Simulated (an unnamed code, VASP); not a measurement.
**Two plane-wave programs on FePt**

The input INCAR:

```
SYSTEM = FePt
  PREC = Accurate
  ENCUT = 520
  EDIFF = 1E-6
  ISMEAR = 0
  SIGMA = 0.05
  LREAL = .False.
  LASPH = .True.
  NELM = 150
  ALGO = Fast
  ISIF = 2
  LWAVE = .False.
  LCHARG = .False.
  ISPIN = 2
  MAGMOM = 3.29 0
  LORBIT = 11
  LMAXMIX = 4
  NBANDS = 20
```

Contents of KPOINTS:

```
Automatic mesh
0
Gamma
  12 12 10
  0 0 0
```

Contents of POSCAR:

```
FePt
1.0
    2.7341813276      0.0000000000      0.0000000000
    0.0000000000      2.7341813276      0.0000000000
    0.0000000000      0.0000000000      3.7532883631
Fe Pt
1 1
Direct
    0.5000000000      0.5000000000      0.5000000000
    0.0000000000      0.0000000000      0.0000000000
```

Input for the unnamed code:

```yaml
crystal:
  lattice:
    - [2.7341813276, 0.0, 0.0]
    - [0.0, 2.7341813276, 0.0]
    - [0.0, 0.0, 3.7532883631]
  atoms:
    - { symbol: Fe, position: [0.5, 0.5, 0.5], spin: 3.29 }
    - { symbol: Pt, position: [0.0, 0.0, 0.0] }
basis:
  ecutwfc: 420
  ecutrho_ratio: 4
kpoints:
  mp_grid: { grid: [12, 12, 10] }
hamiltonian:
  xc: lda
scf:
  occupations: { method: gaussian, width: 0.05 }
  lower_state_search: "off"
output:
  forces: true
  stress: true
  eigenvalues: true
  populations: true
magnetization:
  spin_polarized: true
checkpoint:
  read: start.run
  write: ck
  compress: false
  write_wavefunctions: false
  write_every: 100000
```

Alike in both runs: task single point; functional LDA; k mesh 12 × 12 × 10; occupations gaussian, width 0.05 eV; collinear spin.

|  | VASP | unnamed code |
| --- | --- | --- |
| version | VASP 6.6.1 | unnamed code |
| potentials or method | VASP PAW LDA potentials, release 64 (Fe, Pt) | scalar-relativistic, plane waves, PAW |
| plane-wave cutoff (eV) | 520 | 420 |
| valence electrons in the cell | 18 | 34 |

|  | VASP | unnamed code | unnamed code less VASP |
| --- | --- | --- | --- |
| gap on the k mesh at the Fermi level (eV) | none | none | - |
| pressure (GPa) | -15.9 | -15.7 | +0.20 |
| traceless stress, the component that is largest in VASP (GPa) | 0.99 | 0.67 | -0.317 |
| net moment per atom (μB) | 1.60 | 1.62 | +0.024 |
| size of the moment on the site where the two differ most (μB) | 2.81 | 2.89 | +0.078 |

LDA's correlation is that of Perdew and Zunger in VASP and of Perdew and Wang (1992) in the unnamed code. Site moments also hang on the region over which each program counts them. A gap of «none» marks a metal or a gap that the smearing closes. VASP's potentials hold 18 valence electrons a cell and the unnamed code's 34, so a difference there can come from the potentials and not from the codes.

Neither program's run includes spin-orbit coupling.

Cost of the runs:

|  | unnamed code | VASP |
| --- | --- | --- |
| wall time | 5.5 s | not given |
| run on | 4 threads | 1 core |
| processor | Arm Neoverse V1 | Intel Xeon 6975P-C (Granite Rapids) |
| launch command | `dft run input.yaml --threads 4 --pin off --max-ram 7168MiB --backend cpu --events-out ev --progress --plain --runs-dir out` | `mpirun -np 1 vasp_std > vasp.out` |

Each time is that of a single run on a host shared with other jobs, which can slow it. A time includes anything else that the run computed. The unnamed code was a development build. These times show the scale of the cost.
